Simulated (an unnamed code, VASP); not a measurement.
**One calculation of P, two programs**

Contents of INCAR:

```
SYSTEM = P
PREC = Accurate
ENCUT = 600
EDIFF = 1E-6
ISMEAR = 0
SIGMA = 0.1
LREAL = .False.
LASPH = .True.
NELM = 80
ALGO = Normal
ISIF = 3
LWAVE = .False.
LCHARG = .False.
GGA = PE
IBRION = 2
NSW = 90
EDIFFG = -0.04
```

Contents of KPOINTS:

```
Automatic mesh
0
Gamma
  6 6 4
  0 0 0
```

Contents of POSCAR:

```
P
1.0
    3.6768179000      0.0000000000      0.0000000000
    0.0000000000      3.6768179000      0.0000000000
    0.0000000000      0.0000000000      5.8835433800
P
6
Direct
    0.0000000000      0.0000000000      0.2500000000
    0.0000000000      0.0000000000      0.7500000000
    0.6566823100      0.2368163300      0.5000000000
    0.3433176900      0.7631836700      0.5000000000
    0.7631836700      0.6566823100      0.0000000000
    0.2368163300      0.3433176900      0.0000000000
```

Input for the unnamed code:

```yaml
crystal:
  lattice:
    - [3.6768179, 0.0, 0.0]
    - [0.0, 3.6768179, 0.0]
    - [0.0, 0.0, 5.88354338]
  atoms:
    - { symbol: P, position: [0.0, 0.0, 0.25] }
    - { symbol: P, position: [0.0, 0.0, 0.75] }
    - { symbol: P, position: [0.65668231, 0.23681633, 0.5] }
    - { symbol: P, position: [0.34331769, 0.76318367, 0.5] }
    - { symbol: P, position: [0.76318367, 0.65668231, 0.0] }
    - { symbol: P, position: [0.23681633, 0.34331769, 0.0] }
basis:
  ecutwfc: 420
kpoints:
  mp_grid: { grid: [6, 6, 4] }
hamiltonian:
  xc: pbe
scf:
  occupations: { method: gaussian, width: 0.1 }
  lower_state_search: "off"
output:
  forces: true
  stress: true
  eigenvalues: true
relax:
  adjacent_minimum: "off"
  f_tol: 0.04
  max_steps: 70
  cell: { stress_tol: 0.4 }
```

Alike in both runs: task relaxation of cell and atoms; functional PBE; k mesh 6 × 6 × 4; occupations gaussian, width 0.1 eV; no spin polarisation.

|  | VASP | unnamed code |
| --- | --- | --- |
| version | VASP 6.6.1 | unnamed code |
| potentials or method | VASP PAW PBE potentials, release 64 (P), cutoff 600 eV | scalar-relativistic, plane waves, PAW |
| valence electrons in the cell | 30 | 30 |

```tsv
	VASP	unnamed code	unnamed code less VASP
gap on the k mesh at the Fermi level, each at its own relaxed structure (eV)	none	none	-
relaxed volume (Å³/atom)	20.24	20.20	-0.039
relaxed length of the cell vector where the two differ most in proportion (Å)	4.595	4.591	-0.0041
```

A gap of «none» marks a metal or a gap that the smearing closes.

Noted on VASP's run: the volume moved by over 15 %.

Run times:

|  | unnamed code | VASP |
| --- | --- | --- |
| wall time | 52 s | not given |
| run on | 1 thread | 1 core |
| processor | Arm Neoverse V1 | Intel Xeon 6975P-C (Granite Rapids) |
| launch command | `dft run input.yaml --threads 1 --pin off --max-ram 2560MiB --backend cpu --events-out ev --progress --plain --runs-dir out` | `mpirun -np 1 vasp_std > vasp.out` |

Each run was timed once on a host shared with other jobs, which can slow it. The unnamed code's time covers its whole relaxation, of 12 steps. The unnamed code was a development build.
